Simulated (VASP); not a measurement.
# YZr2 in VASP: notebook, part 2 of 2

VASP 6.6.1. Earlier steps stand in the parts before.

### Step 4. Relaxation of cell and atoms, PBE+D3(BJ)

Input file INCAR:

```
PREC     = Accurate       # precision mode
ENCUT    = 600            # plane-wave cutoff, eV
EDIFF    = 1E-6           # SCF threshold, eV
ISMEAR   = 0              # smearing method
SIGMA    = 0.1            # smearing width, eV
LREAL    = F              # projectors in reciprocal space
LASPH    = T              # aspherical terms in the spheres
NELM     = 60             # most SCF steps
ALGO     = Normal         # electronic algorithm
ISIF     = 3              # what is computed and relaxed
LWAVE    = F              # write WAVECAR
LCHARG   = F              # write CHGCAR
GGA      = PE             # functional
IVDW     = 12             # dispersion correction
IBRION   = 2              # ionic algorithm
NSW      = 90             # ionic steps
EDIFFG   = -0.04          # ionic threshold
```

Input file KPOINTS:

```
regular mesh
0
Gamma
  6 6 6
```

Input file POSCAR:

```
YZr2
1.0
    2.6924334530      1.5544771789      3.0063987149
   -2.6924334530      1.5544771789      3.0063987149
    0.0000000000     -3.1089543578      3.0063987149
Y Zr
1 2
Direct
    0.0000000000      0.0000000000      0.0000000000
    0.6608609285      0.6608609285      0.6608609285
    0.3391390715      0.3391390715      0.3391390715
```

Started as:

```bash
> cat potpaw_PBE.64/Y_sv/POTCAR potpaw_PBE.64/Zr_sv/POTCAR > POTCAR
> mpirun -np 1 vasp_std > vasp.out
```

It took 87 s on 1 thread of Intel Xeon 6975P-C (Granite Rapids), shared host; peak memory 0.27 GiB.

The run converged. Its results:

- Free energy: -23.3918 eV
- Relaxed volume: 24.89 Å³/atom
- Relaxed cell: a = 4.311 Å, b = 4.311 Å, c = 4.311 Å, α = 76.88°, β = 76.88°, γ = 76.88°
- Space group after relaxing (to 0.1 Å): R-3m (No. 166)
- Energy gained by relaxing: 0.9 meV/atom
- Ionic steps: 4
- Pressure after relaxing: 0.1 GPa
- Largest force after relaxing: 0.023 eV/Å
- Band gap on the k mesh: zero (an odd number of electrons rules out a gap without spin polarisation)
- Dispersion energy per atom: -0.479 eV

Forces in eV/Å, atoms in the order of the input:
```
Y    0.000  0.000  0.000
Zr   0.000  0.000  0.023
Zr   0.000  0.000 -0.023
```

The path:
```csv
step,energy change (eV),largest force (eV/Å),pressure (GPa),volume (Å³)
1,0.0000,0.0903,-0.64,75.50
2,-0.0021,0.0634,0.28,74.40
3,-0.0022,0.0689,0.10,74.62
4,-0.0026,0.0228,0.05,74.66
```

Final structure:
```
CELL_PARAMETERS angstrom
2.67996 1.54728 3.00080
-2.67996 1.54728 3.00080
0.00000 -3.09455 3.00080
ATOMIC_POSITIONS crystal
Y 0.00000 0.00000 0.00000
Zr 0.66165 0.66165 0.66165
Zr 0.33835 0.33835 0.33835
```

Levels at points of the mesh, in eV from the Fermi level:
```csv
k point,band 16,band 17,band 18,band 19,band 20,band 21
"(0.00, 0.00, 0.00)",-0.81,-0.58,-0.58,1.51,1.51,1.60
"(0.50, 0.00, 0.00)",-0.97,-0.20,0.17,0.34,0.72,2.01
"(0.50, 0.50, 0.00)",-0.32,0.34,0.36,0.73,1.04,1.57
"(0.50, 0.50, 0.50)",-0.06,-0.06,0.41,0.67,1.39,2.10
```

### Step 5. Single point, PBE+D3(BJ), collinear spin

This run uses another cell than the first one, of 24.90 Å³/atom.

Input file INCAR:

```
  PREC = Accurate
  ENCUT = 520
  EDIFF = 1E-6
  ISMEAR = 0
  SIGMA = 0.1
  LREAL = False
  LASPH = True
  NELM = 150
  ALGO = Normal
  ISIF = 2
  LWAVE = False
  LCHARG = False
  ISPIN = 2
  MAGMOM = 0 1 1
  LORBIT = 11
  LMAXMIX = 4
  GGA = PE
  IVDW = 12
  NBANDS = 28
```

Input file KPOINTS:

```
Automatic mesh
0
Gamma
  6 6 6
```

Input file POSCAR:

```
YZr2
1.0
    2.6808915150      1.5478134379      3.0001785453
   -2.6808915150      1.5478134379      3.0001785453
    0.0000000000     -3.0956268757      3.0001785453
Y Zr
1 2
Direct
    0.0000000000      0.0000000000      0.0000000000
    0.6617050384      0.6617050384      0.6617050384
    0.3382949616      0.3382949616      0.3382949616
```

Started as:

```bash
> cat potpaw_PBE.64/Y_sv/POTCAR potpaw_PBE.64/Zr_sv/POTCAR > POTCAR
> mpirun -np 1 vasp_std > vasp.out
```

Run time: 65 s. Hardware: 1 thread of Intel Xeon 6975P-C (Granite Rapids), shared host; peak memory 0.29 GiB.

Results (log left out):

- Free energy: -23.3917 eV
- Pressure: 0.0 GPa
- Largest force: 0.016 eV/Å
- Net moment: 0.00 μB per cell
- Valence electrons inside the program's atomic spheres: Y 9.83; Zr 9.94
- Dispersion energy per atom: -0.478 eV

Forces on the atoms (eV/Å):
```
Y    0.000  0.000  0.000
Zr   0.000  0.000  0.016
Zr   0.000  0.000 -0.016
```

Levels at points of the mesh, in eV from the Fermi level:
Spin up:
| k point | band 14 | band 15 | band 16 | band 17 | band 18 | band 19 | band 20 | band 21 | band 22 | band 23 |
| --- | --- | --- | --- | --- | --- | --- | --- | --- | --- | --- |
| (0.00, 0.00, 0.00) | -1.21 | -0.81 | -0.81 | -0.58 | -0.58 | 1.51 | 1.51 | 1.60 | 1.60 | 2.53 |
| (0.50, 0.00, 0.00) | -2.30 | -2.20 | -0.97 | -0.20 | 0.17 | 0.34 | 0.72 | 2.01 | 2.44 | 3.56 |
| (0.50, 0.50, 0.00) | -1.67 | -1.62 | -0.33 | 0.34 | 0.36 | 0.73 | 1.04 | 1.56 | 2.28 | 2.56 |
| (0.50, 0.50, 0.50) | -0.19 | -0.19 | -0.06 | -0.06 | 0.41 | 0.67 | 1.39 | 2.10 | 2.10 | 2.50 |
Spin down:
```csv
k point,band 15,band 16,band 17,band 18,band 19,band 20,band 21,band 22
"(0.00, 0.00, 0.00)",-0.81,-0.81,-0.58,-0.58,1.51,1.51,1.60,1.60
"(0.50, 0.00, 0.00)",-2.20,-0.97,-0.20,0.17,0.34,0.72,2.01,2.45
"(0.50, 0.50, 0.00)",-1.62,-0.33,0.34,0.36,0.73,1.04,1.56,2.28
"(0.50, 0.50, 0.50)",-0.19,-0.06,-0.06,0.41,0.67,1.39,2.11,2.11
```

### Step 6. Single point, PBE+D3(BJ)

This run uses another cell than the first one, of 24.99 Å³/atom.

Input file INCAR:

```
SYSTEM = YZr2
PREC = Accurate
ENCUT = 520
EDIFF = 1E-7
ISMEAR = 0
SIGMA = 0.1
LREAL = .False.
LASPH = .True.
NELM = 60
ALGO = Fast
ISIF = 2
LWAVE = .False.
LCHARG = .False.
GGA = PE
IVDW = 12
NBANDS = 24
```

Input file KPOINTS:

```
Automatic mesh
0
Gamma
  12 12 12
  0 0 0
```

Input file POSCAR:

```
YZr2
1.0
    2.6809646000      1.5478556335      3.0105077085
   -2.6809646000      1.5478556335      3.0105077085
    0.0000000000     -3.0957112670      3.0105077086
Y Zr
1 2
Direct
    0.0000000000      0.0000000000      0.0000000000
    0.6617586840      0.6617586840      0.6617586840
    0.3382413160      0.3382413160      0.3382413160
```

Potentials or basis: VASP PAW PBE potentials, release 64 (Y_sv, Zr_sv).

Started as:

```bash
> cat potpaw_PBE.64/Y_sv/POTCAR potpaw_PBE.64/Zr_sv/POTCAR > POTCAR
> mpirun -np 1 vasp_std > vasp.out
```

Wall time 5.7 min (1 thread of Intel Xeon 6975P-C (Granite Rapids), shared host); peak memory 0.46 GiB.

The run converged. Its results:

```yaml
Free_energy: -23.3811 eV
Pressure: -0.1 GPa
Largest_force: 0.012 eV/Å
Band_gap_on_the_k_mesh: zero (an odd number of electrons rules out a gap without spin polarisation)
Dispersion_energy_per_atom: -0.477 eV
```

Forces in eV/Å, atoms in the order of the input:
```
Y    0.000  0.000  0.000
Zr   0.000  0.000  0.012
Zr   0.000  0.000 -0.012
```

Levels at points of the mesh, in eV from the Fermi level:
```
           k point  band 14  band 15  band 16  band 17  band 18  band 19  band 20  band 21  band 22  band 23
(0.00, 0.00, 0.00)    -1.21    -0.80    -0.80    -0.58    -0.58     1.50     1.50     1.58     1.58     2.51
(0.50, 0.00, 0.00)    -2.31    -2.21    -0.99    -0.20     0.17     0.33     0.71     2.02     2.43     3.54
(0.50, 0.50, 0.00)    -1.67    -1.63    -0.32     0.33     0.34     0.72     1.01     1.56     2.29     2.52
(0.50, 0.50, 0.50)    -0.19    -0.19    -0.06    -0.06     0.38     0.67     1.38     2.09     2.09     2.47
```

### Step 7. The runs side by side

| task | spin | cell | k mesh | cutoff (eV) | gap on the mesh (eV) | pressure (GPa) | largest force (eV/Å) |
| --- | --- | --- | --- | --- | --- | --- | --- |
| single point | off | a = 4.325 Å, angles 77.0°, 3 atoms | 3 × 3 × 3 | 520 | none | -0.1 | 0.01 |
| single point | off | a = 4.311 Å, angles 76.9°, 3 atoms | 6 × 6 × 6 | 520 | none | 0.0 | 0.02 |
| relaxation of cell and atoms | off | relaxed from a = 4.325 Å, angles 77.0°, 3 atoms | 6 × 6 × 6 | 600 | none | 0.1 | 0.02 |
| single point | collinear | a = 4.311 Å, angles 76.9°, 3 atoms | 6 × 6 × 6 | 520 | none | 0.0 | 0.02 |
| single point | off | a = 4.318 Å, angles 76.8°, 3 atoms | 12 × 12 × 12 | 520 | none | -0.1 | 0.01 |

Alike in all rows: level PBE+D3(BJ); potentials or basis VASP PAW PBE potentials, release 64 (Y_sv, Zr_sv); smearing gaussian 0.1 eV.

Caveats: some runs use coarse meshes.

Total energies depend on the potentials used, so only differences within one code and one set of settings carry meaning.
